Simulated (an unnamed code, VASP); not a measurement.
One calculation of CuF3, two programs

```xyz
8
Lattice="3.7898 0.0000 3.7898 0.0000 3.7898 3.7898 0.0000 0.0000 7.5795" Properties=species:S:1:pos:R:3 pbc="T T T"
Cu    0.0000    0.0000    0.0000
Cu    0.0000    0.0000    3.7898
F     1.8949    0.0000    7.5795
F     0.0000    0.0000    1.8949
F     0.0000    1.8949    7.5795
F     1.8949    0.0000    3.7898
F     0.0000    0.0000    5.6847
F     0.0000    1.8949    3.7898
```

Alike in both runs: task single point; functional PBE; k mesh 10 × 10 × 5; occupations gaussian, width 0.05 eV; collinear spin.

```csv
,VASP,unnamed code
version,VASP 6.6.1,unnamed code
potentials or method,"VASP PAW PBE potentials, release 64 (Cu, F)","scalar-relativistic, plane waves, PAW"
plane-wave cutoff (eV),520,420
valence electrons in the cell,64,80
```

The unnamed code gave:

```
pressure (GPa)                                                : 0.0
net moment per atom (μB)                                      : 0.00
size of the moment on the site where the two differ most (μB) : 0.71
```

Task: Estimate VASP's values.

Result: Pressure (GPa): 0.4; net moment per atom (μB): 0.00; size of the moment on the site where the two differ most (μB): 0.64.

Site moments also hang on the region over which each program counts them. VASP's potentials hold 64 valence electrons a cell and the unnamed code's 80, so a difference there can come from the potentials and not from the codes.

Run times:

- unnamed code: 6 s of wall time on 2 threads of an Arm Neoverse V2, started by `dft run input.yaml --threads 2 --pin off --max-ram 2662MiB --backend cpu --events-out ev --progress --plain --runs-dir out`.

Each time is that of a single run on a host shared with other jobs, which can slow it. A time includes anything else that the run computed. The unnamed code was a development build.
